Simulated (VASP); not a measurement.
# HoAuF4 (F-43m) in VASP: notebook

HoAuF4 is run at these levels: PBE; tasks: single point.

Everything below comes from runs of VASP 6.6.1. Logs are shortened: lines on timing, memory, paths and dates and some standing lists are left out, and cuts for length are marked.

**1. The cell of the first run**

The structure is cubic, space group F-43m (No. 216). Conventional cell: a = 6.721 Å, b = 6.721 Å, c = 6.721 Å, α = 90.00°, β = 90.00°, γ = 90.00°. Ho (site symmetry -43m) has 12 F at 2.78 Å and 4 Au at 2.91 Å within 3.7 Å. Au (site symmetry -43m) has 12 F at 2.79 Å and 4 Ho at 2.91 Å within 3.7 Å. F (site symmetry 3m) has 6 F at 2.36 to 2.39 Å and 3 Ho at 2.78 Å and 3 Au at 2.79 Å within 3.1 Å.

The cell was built from a structure type or drawn by symmetry, and may not be a known phase.

**2. Single point, PBE**

The input, INCAR:

```
ALGO = Normal ; EDIFF = 1E-6
ENCUT = 600 ; GGA = PE
GGA_COMPAT = F ; ISIF = 2
ISMEAR = 0 ; LASPH = T
LCHARG = F ; LMAXMIX = 6
LREAL = F ; LWAVE = F
NBANDS = 33 ; NELM = 200
PREC = Accurate ; SIGMA = 0.15
```

The input, KPOINTS:

```
k-points
0
Gamma
  3 3 3
```

The input, POSCAR:

```
HoAuF4
1.0
    0.0000000000      3.3604136649      3.3604136649
    3.3604136649      0.0000000000      3.3604136649
    3.3604136649      3.3604136649      0.0000000000
Ho Au F
1 1 4
Direct
    0.7500000000      0.7500000000      0.7500000000
    0.0000000000      0.0000000000      0.0000000000
    0.3757426779      0.3757426779      0.8727719663
    0.8727719663      0.3757426779      0.3757426779
    0.3757426779      0.3757426779      0.3757426779
    0.3757426779      0.8727719663      0.3757426779
```

Potentials or basis: VASP PAW PBE potentials, release 64 (Ho_3, Au, F), 4f in core.

On the command line:

```
$ cat potpaw_PBE.64/Ho_3/POTCAR potpaw_PBE.64/Au/POTCAR potpaw_PBE.64/F/POTCAR > POTCAR
$ mpirun -np 1 vasp_std > vasp.out
```

OUTCAR:

```text
EDIFF = 1E-6
   ENCUT = 600
   GGA = PE
   ISIF = 2
   ISMEAR = 0
   LASPH = T
   LREAL = F
   NELM = 200
   PREC = Accurate

 ion  position               nearest neighbor table
   1  0.750  0.750  0.750-   3 2.78   5 2.78   6 2.78   3 2.78   4 2.78   5 2.78   4 2.78   5 2.78
                             6 2.78   3 2.78   4 2.78   6 2.78   2 2.91   2 2.91   2 2.91   2 2.91
   2  0.000  0.000  0.000-   1 2.91   1 2.91   1 2.91   1 2.91
   3  0.376  0.376  0.873-   1 2.78   1 2.78   1 2.78
   4  0.873  0.376  0.376-   1 2.78   1 2.78   1 2.78
   5  0.376  0.376  0.376-   1 2.78   1 2.78   1 2.78
   6  0.376  0.873  0.376-   1 2.78   1 2.78   1 2.78

  LATTYP: Found a face centered cubic cell.
 ALAT       =     6.7208273298

  Lattice vectors:

 A1 = (   0.0000000000,   3.3604136649,   3.3604136649)
 A2 = (   3.3604136649,   0.0000000000,   3.3604136649)
 A3 = (   3.3604136649,   3.3604136649,   0.0000000000)

Analysis of symmetry for initial positions (statically):
=====================================================================
 Subroutine PRICEL returns:
 Original cell was already a primitive cell.

 Routine SETGRP: Setting up the symmetry group for a
 face centered cubic supercell.

 Subroutine GETGRP returns: Found 24 space group operations
 (whereof 24 operations were pure point group operations)
 out of a pool of 48 trial point group operations.

The static configuration has the point symmetry T_d .

Analysis of symmetry for dynamics (positions and initial velocities):
=====================================================================
 Subroutine PRICEL returns:
 Original cell was already a primitive cell.

 Routine SETGRP: Setting up the symmetry group for a
 face centered cubic supercell.

 Subroutine GETGRP returns: Found 24 space group operations
 (whereof 24 operations were pure point group operations)
 out of a pool of 48 trial point group operations.

The dynamic configuration has the point symmetry T_d .

 Subroutine INISYM returns: Found 24 space group operations
 (whereof 24 operations are pure point group operations),
 and found     1 'primitive' translations

----------------------------------------------------------------------------------------

                                     Primitive cell

  volume of cell :      75.8941

  direct lattice vectors                    reciprocal lattice vectors
     0.000000000  3.360413665  3.360413665    -0.148791205  0.148791205  0.148791205
     3.360413665  0.000000000  3.360413665     0.148791205 -0.148791205  0.148791205
     3.360413665  3.360413665  0.000000000     0.148791205  0.148791205 -0.148791205

  length of vectors
     4.752342580  4.752342580  4.752342580     0.257713928  0.257713928  0.257713928

  position of ions in fractional coordinates (direct lattice)
     0.750000000  0.750000000  0.750000000
     0.000000000  0.000000000  0.000000000
     0.375742678  0.375742678  0.872771966
     0.872771966  0.375742678  0.375742678
     0.375742678  0.375742678  0.375742678
     0.375742678  0.872771966  0.375742678

  ion indices of the primitive-cell ions
   primitive index   ion index
                 1           1
                 2           2
                 3           3
                 4           4
                 5           5
                 6           6

----------------------------------------------------------------------------------------

 KPOINTS: k-points

Automatic generation of k-mesh.
 Grid dimensions read from file:
 generate k-points for:    3    3    3

 Generating k-lattice:

  Cartesian coordinates                     Fractional coordinates (reciprocal lattice)
    -0.049597068  0.049597068  0.049597068     0.333333333  0.000000000  0.000000000
     0.049597068 -0.049597068  0.049597068     0.000000000  0.333333333  0.000000000
     0.049597068  0.049597068 -0.049597068     0.000000000  0.000000000  0.333333333

  Length of vectors
     0.085904643  0.085904643  0.085904643

  Shift w.r.t. Gamma in fractional coordinates (k-lattice)
     0.000000000  0.000000000  0.000000000

 Subroutine IBZKPT returns following result:
 ===========================================

 Found      4 irreducible k-points:

 Following reciprocal coordinates:
            Coordinates               Weight
  0.000000  0.000000  0.000000      1.000000
  0.333333  0.000000  0.000000      8.000000
  0.333333  0.333333  0.000000      6.000000
 -0.333333  0.333333  0.000000     12.000000
   k-points           NKPTS =      4   k-points in BZ     NKDIM =      4   number of bands    NBANDS=     33
   number of dos      NEDOS =    301   number of ions     NIONS =      6
   total plane-waves  NPLWV =  64000
   dimension x,y,z NGX =    40 NGY =   40 NGZ =   40
   dimension x,y,z NGXF=    80 NGYF=   80 NGZF=   80
   ions per type =               1   1   4
   NGX,Y,Z   is equivalent  to a cutoff of  13.99, 13.99, 13.99 a.u.
   NGXF,Y,Z  is equivalent  to a cutoff of  27.99, 27.99, 27.99 a.u.
 SYSTEM =  unknown system
   PREC   = accura    normal or accurate (medium, high low for compatibility)
   ISTART =      0    job   : 0-new  1-cont  2-samecut
   ICHARG =      2    charge: 1-file 2-atom 10-const
   ISPIN  =      1    spin polarized calculation?
   LNONCOLLINEAR =      F non collinear calculations
   LSORBIT =      F    spin-orbit coupling
   LASPH  =      T    aspherical Exc in radial PAW
   ENCUT  =  600.0 eV  44.10 Ry    6.64 a.u.   9.49  9.49  9.49*2*pi/ulx,y,z
   NELM   =    200;   NELMIN=  2; NELMDL= -5     # of ELM steps
   EDIFF  = 0.1E-05   stopping-criterion for ELM
   LREAL  =      F    real-space projection
   EDIFFG = 0.1E-04   stopping-criterion for IOM
   NSW    =      0    number of steps for IOM
   IBRION =     -1    ionic relax: 0-MD 1-quasi-New 2-CG
   NFREE  =      0    steps in history (QN), initial steepest desc. (CG)
   ISIF   =      2    stress and relaxation
   ISYM   =      2    0-nonsym 1-usesym 2-fastsym
   POTIM  = 0.5000    time-step for ionic-motion
   TEBEG  =    0.0;   TEEND  =   0.0 temperature during run
   PSTRESS=    0.0 pullay stress
   NELECT =      48.0000    total number of electrons
   NUPDOWN=      -1.0000    fix difference up-down
   EMIN   =  10.00;   EMAX   =-10.00  energy-range for DOS
   EFERMI =   0.00;   METHOD = LEGACY
   ISMEAR =     0;   SIGMA  =   0.15  broadening in eV -4-tet -1-fermi 0-gaus
   EFERMI_NEDOS =   21; number of points for ismear=-14 and -15
   IALGO  =     38    algorithm
   IMIX   =      4    mixing-type and parameters
     AMIX     =   0.40;   BMIX     =  1.00
     AMIX_MAG =   1.60;   BMIX_MAG =  1.00
  volume/ion in A,a.u.               =      12.65        85.36
  Fermi-wavevector in a.u.,A,eV,Ry     =   1.405246  2.655531 26.867665  1.974718
  Thomas-Fermi vector in A             =   2.527727
   LORBIT       =      0    0 simple, 1 ext, 2 COOP (PROOUT), +10 PAW based schemes
   GGA     = PE    functional components
   LHFCALC =     F    Hartree Fock is set to
   AEXX    =    0.0000 exact exchange contribution
   IVDW    =     0    specifies the selected vdW correction
   LEPSILON=     F    determine dielectric tensor
   LRPA    =     F    only Hartree local field effects (RPA)
 non-spin polarized calculation
 Gauss-broadening in eV      SIGMA  =   0.15
  energy-cutoff  :      600.00
  volume of cell :       75.89
 maximum number of plane-waves:      2637
 NGX is ok and might be reduce to    40
   NGX = 19   NGY = 19   NGZ = 19

 number of electron      47.9999986 magnetization

 Free energy of the ion-electron system (eV)
  ---------------------------------------------------
  ext. energy  EPLUGINS =         0.00000000
  ---------------------------------------------------
  free energy    TOTEN  =       -23.92672405 eV

  energy without entropy =      -23.87542353  energy(sigma->0) =      -23.90107379

 E-fermi :   2.9639     XC(G=0): -11.2637

 val. band max:        2.8925064424   @ k =   0.0000   0.0000   0.0000
 cond. band min:       3.0563305906   @ k =   0.3333   0.0000   0.0000
 fundamental gap:      0.1638241482
 Fermi energy:         2.9639302198

 k-point     1 :       0.0000    0.0000    0.0000
  band No.  band energies     occupation
      1     -21.2567      2.00000
      2     -21.2567      2.00000
      3     -21.2567      2.00000
      4     -19.0310      2.00000
      5     -17.5457      2.00000
      6     -17.5457      2.00000
[... 25 lines left out ...]
     32      13.2732      0.00000
     33      13.2734      0.00000

 k-point     2 :       0.3333    0.0000    0.0000
  band No.  band energies     occupation
      1     -21.3467      2.00000
      2     -21.2587      2.00000
      3     -21.2587      2.00000
      4     -18.6929      2.00000
      5     -17.8164      2.00000
      6     -17.5553      2.00000
[... 25 lines left out ...]
     32      13.2413      0.00000
     33      13.2413      0.00000

 k-point     3 :       0.3333    0.3333    0.0000
  band No.  band energies     occupation
      1     -21.3342      2.00000
      2     -21.2753      2.00000
      3     -21.2753      2.00000
      4     -18.6009      2.00000
      5     -17.9456      2.00000
      6     -17.5306      2.00000
[... 25 lines left out ...]
     32      12.4294      0.00000
     33      12.4294      0.00000

 k-point     4 :      -0.3333    0.3333    0.0000
  band No.  band energies     occupation
      1     -21.3415      2.00000
      2     -21.3028      2.00000
      3     -21.2680      2.00000
      4     -18.3893      2.00000
      5     -18.1042      2.00000
      6     -17.5566      2.00000
[... 25 lines left out ...]
     32      11.1604      0.00000
     33      12.5905      0.00000

------------------------ aborting loop because EDIFF is reached ----------------------------------------

  FORCE on cell =-STRESS in cart. coord.  units (eV):
  Direction    XX          YY          ZZ          XY          YZ          ZX
  --------------------------------------------------------------------------------------
  -------------------------------------------------------------------------------------
  Total       -0.3819100     -0.3819100     -0.3819100     -0.0000000     -0.0000000      0.0000000
  in kB       -8.0623822     -8.0623822     -8.0623822     -0.0000000     -0.0000000      0.0000000
  external PRESSURE =      -8.0623822 kB  Pullay stress =       0.0000000 kB

 VOLUME and BASIS-vectors are now :
 -----------------------------------------------------------------------------
  energy-cutoff  :      600.00
  volume of cell :       75.89
      direct lattice vectors                 reciprocal lattice vectors
     0.000000000  3.360413665  3.360413665    -0.148791205  0.148791205  0.148791205
     3.360413665  0.000000000  3.360413665     0.148791205 -0.148791205  0.148791205
     3.360413665  3.360413665  0.000000000     0.148791205  0.148791205 -0.148791205

 POSITION                                       TOTAL-FORCE (eV/Angst)
 -----------------------------------------------------------------------------------
      5.04062      5.04062      5.04062         0.000000      0.000000      0.000000
      0.00000      0.00000      0.00000         0.000000      0.000000      0.000000
      4.19553      4.19553      2.52530        -0.005495     -0.005495      0.005495
      2.52530      4.19553      4.19553         0.005495     -0.005495     -0.005495
      2.52530      2.52530      2.52530         0.005495      0.005495      0.005495
      4.19553      2.52530      4.19553        -0.005495      0.005495     -0.005495
 -----------------------------------------------------------------------------------
    total drift:                                0.000000      0.000000      0.000000

  FREE ENERGIE OF THE ION-ELECTRON SYSTEM (eV)
  ---------------------------------------------------
  free  energy   TOTEN  =       -23.9267240504 eV

  energy  without entropy=      -23.8754235299  energy(sigma->0) =      -23.90107379
```

Wall time 32 s (1 thread of Intel Xeon Platinum 8259CL at 2.50GHz (Skylake/Cascade Lake), shared host); peak memory 0.24 GiB.

What came out:

```
Free energy            : -23.9267 eV
Pressure               : -0.8 GPa
Largest force          : 0.010 eV/Å
Band gap on the k mesh : zero (filled and empty bands touch)
```

Forces on the atoms (eV/Å):
```
Ho   0.000  0.000  0.000
Au   0.000  0.000  0.000
F   -0.005 -0.005  0.005
F    0.005 -0.005 -0.005
F    0.005  0.005  0.005
F   -0.005  0.005 -0.005
```

Caveat: the k points lie up to 0.54 Å⁻¹ apart; spin-orbit coupling is left out, which moves the levels of the heavy elements; the 4f electrons are frozen in the core, so they carry no moment and show no levels; the run has no spin polarisation.

[end of part 1 of 2]
